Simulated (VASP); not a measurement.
# NaTa3O3 (P3m1) in VASP: further runs, part 2 of 2

VASP 6.6.1. Earlier steps stand in the parts before.

## Step 4: Relaxation of cell and atoms, PBE

This run uses another cell than the first one, of 13.26 Å³/atom.

INCAR

```
PREC = Accurate
ENCUT = 600
EDIFF = 1E-6
ISMEAR = 0
SIGMA = 0.2
LREAL = F
LASPH = T
NELM = 100
ALGO = Normal
ISIF = 3
LWAVE = F
LCHARG = F
GGA = PE
IBRION = 2
NSW = 36
EDIFFG = -0.08
```

KPOINTS

```
regular mesh
0
Gamma
  6 6 2
```

POSCAR

```
NaTa3O3
1.0
    3.1500000000      0.0000000000      0.0000000000
   -1.5750000000      2.7279800200      0.0000000000
    0.0000000000      0.0000000000     10.8000000000
Na Ta O
1 3 3
Direct
    0.0000000000      0.0000000000      0.0000000000
    0.6666666700      0.3333333300      0.4830000000
    0.0000000000      0.0000000000      0.7140000000
    0.0000000000      0.0000000000      0.2600000000
    0.3333333300      0.6666666700      0.5940000000
    0.3333333300      0.6666666700      0.8350000000
    0.6666666700      0.3333333300      0.1480000000
```

Potentials or basis: VASP PAW PBE potentials, release 64 (Na_pv, Ta_pv, O).

On the command line:

```bash
> cat potpaw_PBE.64/Na_pv/POTCAR potpaw_PBE.64/Ta_pv/POTCAR potpaw_PBE.64/O/POTCAR > POTCAR
> mpirun -np 1 vasp_std > vasp.out
```

OUTCAR:

```text
PREC = Accurate
   ENCUT = 600
   EDIFF = 1E-6
   ISMEAR = 0
   LREAL = F
   LASPH = T
   NELM = 100
   ISIF = 3
   GGA = PE
   IBRION = 2
   NSW = 36
   EDIFFG = -0.08

 ion  position               nearest neighbor table
   1  0.000  0.000  0.000-   4 2.81   3 3.09
   2  0.667  0.333  0.483-   5 2.18   5 2.18   5 2.18   4 3.02   4 3.02   4 3.02   3 3.09   3 3.09
                             3 3.09
   3  0.000  0.000  0.714-   5 2.23   5 2.23   5 2.23   6 2.24   6 2.24   6 2.24   2 3.09   2 3.09
                             2 3.09   1 3.09
   4  0.000  0.000  0.260-   7 2.18   7 2.18   7 2.18   1 2.81   2 3.02   2 3.02   2 3.02
   5  0.333  0.667  0.594-   2 2.18   2 2.18   2 2.18   3 2.23   3 2.23   3 2.23
   6  0.333  0.667  0.835-   3 2.24   3 2.24   3 2.24
   7  0.667  0.333  0.148-   4 2.18   4 2.18   4 2.18

  LATTYP: Found a hexagonal cell.
 ALAT       =     3.1500000000
 C/A-ratio  =     3.4285714286

  Lattice vectors:

 A1 = (   3.1500000000,   0.0000000000,   0.0000000000)
 A2 = (  -1.5750000000,   2.7279800200,   0.0000000000)
 A3 = (   0.0000000000,   0.0000000000,  10.8000000000)

Analysis of symmetry for initial positions (statically):
=====================================================================
 Subroutine PRICEL returns:
[... 175 lines left out ...]

  FORCE on cell =-STRESS in cart. coord.  units (eV):
  Direction    XX          YY          ZZ          XY          YZ          ZX
  --------------------------------------------------------------------------------------
  -------------------------------------------------------------------------------------
  Total       -7.3646002     -7.3646001      4.0488192     -0.0000000      0.0000000     -0.0000000
  in kB     -127.1406012   -127.1406011     69.8977942     -0.0000000      0.0000000     -0.0000000
  external PRESSURE =     -61.4611360 kB  Pullay stress =       0.0000000 kB
[... 104 lines left out ...]
  FREE ENERGIE OF THE ION-ELECTRON SYSTEM (eV)
  ---------------------------------------------------
  free  energy   TOTEN  =       -62.1546894791 eV

  energy  without entropy=      -62.0971445259  energy(sigma->0) =      -62.12591700

[... ionic steps 4 to 13 ...]

--------------------------------------- Ionic step       14  -------------------------------------------

 number of electron      58.0000006 magnetization

------------------------ aborting loop because EDIFF is reached ----------------------------------------
[... 77 lines left out ...]
--------------------------------------- Ionic step       16  -------------------------------------------

 number of electron      58.0000008 magnetization

 Free energy of the ion-electron system (eV)
  ---------------------------------------------------
  ext. energy  EPLUGINS =         0.00000000
  ---------------------------------------------------
  free energy    TOTEN  =       -62.80485613 eV

  energy without entropy =      -62.74668689  energy(sigma->0) =      -62.77577151

 E-fermi :   6.3846     XC(G=0): -11.9405

 val. band max:        6.3119788413   @ k =   0.1667   0.1667   0.5000
 cond. band min:       6.7158662446   @ k =   0.0000   0.0000   0.5000
 fundamental gap:      0.4038874032
 Fermi energy:         6.3846044928

 k-point     1 :       0.0000    0.0000    0.0000
  band No.  band energies     occupation
      1     -30.0268      2.00000
      2     -29.2324      2.00000
      3     -29.2324      2.00000
      4     -28.4259      2.00000
      5     -27.9090      2.00000
      6     -27.6674      2.00000
[... 541 lines left out ...]
  FREE ENERGIE OF THE ION-ELECTRON SYSTEM (eV)
  ---------------------------------------------------
  free  energy   TOTEN  =       -62.8048561267 eV

  energy  without entropy=      -62.7466868863  energy(sigma->0) =      -62.77577151

 reached required accuracy - stopping structural energy minimisation
```

Wall time 7.8 min (1 thread of AMD EPYC 9R45 (Zen 5), shared host); peak memory 0.25 GiB.

Results:

* Free energy: -62.8049 eV
* Relaxed volume: 12.55 Å³/atom
* Relaxed cell: a = 2.922 Å, b = 2.922 Å, c = 11.878 Å, α = 90.00°, β = 90.00°, γ = 120.00°
* Space group after relaxing (to 0.1 Å): P3m1 (No. 156)
* Energy gained by relaxing: 197.5 meV/atom
* Ionic steps: 16
* Pressure after relaxing: 0.2 GPa
* Largest force after relaxing: 0.078 eV/Å
* Band gap on the k mesh: zero (bands 29 and 30 overlap by 0.43 eV)

Forces in eV/Å, atoms in the order of the input:
```
Na   0.000  0.000 -0.062
Ta   0.000  0.000 -0.012
Ta   0.000  0.000  0.024
Ta   0.000  0.000 -0.052
O    0.000  0.000  0.078
O    0.000  0.000  0.009
O    0.000  0.000  0.015
```

Step by step:
| step | energy change (eV) | largest force (eV/Å) | pressure (GPa) | volume (Å³) |
| --- | --- | --- | --- | --- |
| 1 | 0.0000 | 2.1514 | -6.15 | 92.81 |
| 2 | -0.7178 | 2.9144 | 6.91 | 85.96 |
| 3 | -0.7323 | 2.3100 | 5.00 | 86.69 |
| 4 | -1.1503 | 1.4940 | 1.07 | 88.02 |
| 5 | -1.1561 | 1.3989 | 0.85 | 88.15 |
| 6 | -1.2311 | 0.9107 | -0.66 | 89.09 |
| 7 | -1.2322 | 0.7762 | -0.54 | 88.99 |
| 8 | -1.2839 | 0.5077 | -0.77 | 88.82 |
| 9 | -1.3058 | 0.6964 | -0.71 | 88.59 |
| 10 | -1.3324 | 0.4753 | 0.08 | 88.17 |
| 11 | -1.3483 | 0.4937 | 1.35 | 87.58 |
| 12 | -1.3691 | 0.4003 | -0.41 | 88.20 |
| 13 | -1.3704 | 0.3724 | -0.95 | 88.39 |
| 14 | -1.3764 | 0.2733 | -0.06 | 87.99 |
| 15 | -1.3781 | 0.1899 | 0.72 | 87.67 |
| 16 | -1.3825 | 0.0779 | 0.19 | 87.82 |

Final structure:
```
CELL_PARAMETERS angstrom
2.92190 0.00000 0.00000
-1.46095 2.53044 0.00000
0.00000 0.00000 11.87800
ATOMIC_POSITIONS crystal
Na 0.00000 0.00000 0.99605
Ta 0.66667 0.33333 0.45888
Ta 0.00000 0.00000 0.73427
Ta 0.00000 0.00000 0.24771
O 0.33333 0.66667 0.61957
O 0.33333 0.66667 0.84626
O 0.66667 0.33333 0.13127
```

Levels at points of the mesh, in eV from the Fermi level:
```tsv
k point	band 27	band 28	band 29	band 30	band 31	band 32
(0.00, 0.00, 0.00)	-1.24	-0.33	0.33	0.33	0.89	1.20
(0.50, 0.00, 0.00)	-2.03	-1.73	-0.12	1.79	1.92	3.13
(0.00, 0.00, 0.50)	-1.18	-0.39	0.33	0.33	0.90	1.20
(0.50, 0.00, 0.50)	-1.96	-1.77	-0.14	1.79	1.92	3.12
```

Caveat: the k points lie up to 0.41 Å⁻¹ apart in the final cell; spin-orbit coupling is left out, which moves the levels of the heavy elements; the relaxation stopped at a loose force limit of 0.08 eV/Å, so its end isn't a converged minimum.

## Step 5: Summary

| task | cell | k mesh | cutoff (eV) | gap on the mesh (eV) | pressure (GPa) | largest force (eV/Å) |
| --- | --- | --- | --- | --- | --- | --- |
| single point | a = 2.923, b = 2.923, c = 11.866 Å, angles 90.0, 90.0, 120.0°, 7 atoms, atomic positions A | 6 × 6 × 2 | 520 | none | 0.4 | 0.05 |
| single point | a = 2.926, b = 2.926, c = 11.848 Å, angles 90.0, 90.0, 120.0°, 7 atoms, atomic positions B | 12 × 12 × 2 | 520 | none | 0.5 | 0.09 |
| relaxation of cell and atoms | relaxed from a = 3.150, b = 3.150, c = 10.800 Å, angles 90.0, 90.0, 120.0°, 7 atoms, atomic positions C | 6 × 6 × 2 | 600 | none | 0.2 | 0.08 |

Alike in all rows: level PBE; potentials or basis VASP PAW PBE potentials, release 64 (Na_pv, Ta_pv, O); no spin polarisation; smearing gaussian 0.2 eV.

Caveats: some runs use coarse meshes; spin-orbit coupling is left out, which moves the levels of the heavy elements; the relaxation stopped at a loose force limit of 0.08 eV/Å, so its end isn't a converged minimum (at least some runs).

Total energies depend on the potentials used, so only differences within one code and one set of settings carry meaning.
